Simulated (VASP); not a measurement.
InP: single point with r2SCAN

The system is InP.

```
CELL_PARAMETERS angstrom
-0.03069 2.95263 2.95263
2.95263 -0.03069 2.95263
2.95263 2.95263 -0.03069
ATOMIC_POSITIONS crystal
In 0.99916 0.99916 0.99916
P 0.25084 0.25084 0.25084
```

This cell differs from its parent crystal: epitaxial 111 strain +1.0%.

| Property | Result |
| --- | --- |
| Program | VASP 6.6.1 |
| Task | single point |
| Functional | r2SCAN |
| Potentials or basis | VASP PAW PBE potentials, release 64 (In_d, P) |
| Cutoff | 520 eV |
| k mesh | 8 × 8 × 8 |
| Occupations | fermi-dirac, width 0.02 eV |
| Spin | non-collinear spin, zero start, spin-orbit coupling |
| Starting moments | [[0.0, 0.0, 0.0], [0.0, 0.0, 0.0]] μB |

| Item | Value |
| --- | --- |
| Pressure | -1.2 GPa |
| Net moment | 0.00 μB per cell |
| Valence electrons inside the program's atomic spheres | In 11.48; P 2.51 |

Stress tensor (GPa, compression positive):
```
-1.15  0.47  0.47
 0.47 -1.15  0.47
 0.47  0.47 -1.15
```

Moments on the atoms (μB; x, y, z):
```
In  0.00 0.00 0.00
P   0.00 0.00 0.00
```

Run time: 10 min on 1 thread of Intel(R) Xeon(R) 6975P-C (Granite Rapids), on a shared host, peak memory 0.54 GiB.

Caveat: the cell differs from its parent crystal (epitaxial 111 strain +1.0%); the PAW data sets were made with another functional, which shifts forces and pressure a little.
